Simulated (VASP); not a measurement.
## Cd2Se3: single point with PBE

Cd2Se3:

```xyz
5
Lattice="2.1322 1.2310 8.2614 -2.1322 1.2310 8.2614 0.0000 -2.4621 8.2614" Properties=species:S:1:pos:R:3 pbc="T T T"
Cd    0.0000    0.0000    5.7630
Cd    0.0000    0.0000   19.0211
Se    0.0000    0.0000   23.5805
Se    0.0000    0.0000    1.2036
Se    0.0000    0.0000   12.3920
```

The cell was generated, and may not be a known phase.

```
Program                : VASP 6.6.1
Task                   : single point
Functional             : PBE
Potentials or basis    : VASP PAW PBE potentials, release 64 (Cd, Se)
Cutoff                 : 500 eV
k mesh                 : 6 × 6 × 6
Occupations            : gaussian, width 0.1 eV
Spin                   : no spin polarisation
Dipole correction      : no
Further INCAR settings : ALGO = Normal; EDIFF = 1e-06; NBANDS = 29
```

- Pressure: 0.3 GPa
- Largest force: 0.010 eV/Å
- Band gap on the k mesh: zero (bands 21 and 22 overlap by 0.22 eV)

Forces in eV/Å, atoms in the order of the input:
```
Cd   0.000  0.000 -0.005
Cd   0.000  0.000  0.005
Se   0.000  0.000  0.010
Se   0.000  0.000 -0.010
Se   0.000  0.000  0.000
```

Stress tensor (GPa, compression positive):
```
0.26 0.00 0.00
0.00 0.26 0.00
0.00 0.00 0.43
```

Levels at points of the mesh, in eV from the Fermi level:
```
           k point  band 18  band 19  band 20  band 21  band 22  band 23  band 24  band 25
(0.00, 0.00, 0.00)    -0.91    -0.91    -0.33    -0.33     0.87     1.89     2.27     3.32
(0.50, 0.00, 0.00)    -2.52    -2.32    -0.89    -0.03     0.16     1.09     3.28     4.97
(0.50, 0.50, 0.00)    -2.99    -1.72    -1.07    -1.03     1.39     2.02     3.17     3.63
(0.50, 0.50, 0.50)    -0.99    -0.99    -0.97    -0.23    -0.23     2.16     3.06     3.69
```

Wall time 7.8 min on 1 thread of Intel Xeon 8481C, with other jobs on the host, peak memory 0.6 GiB.

Caveat: semilocal functionals underestimate gaps, and a narrow one can read as zero.
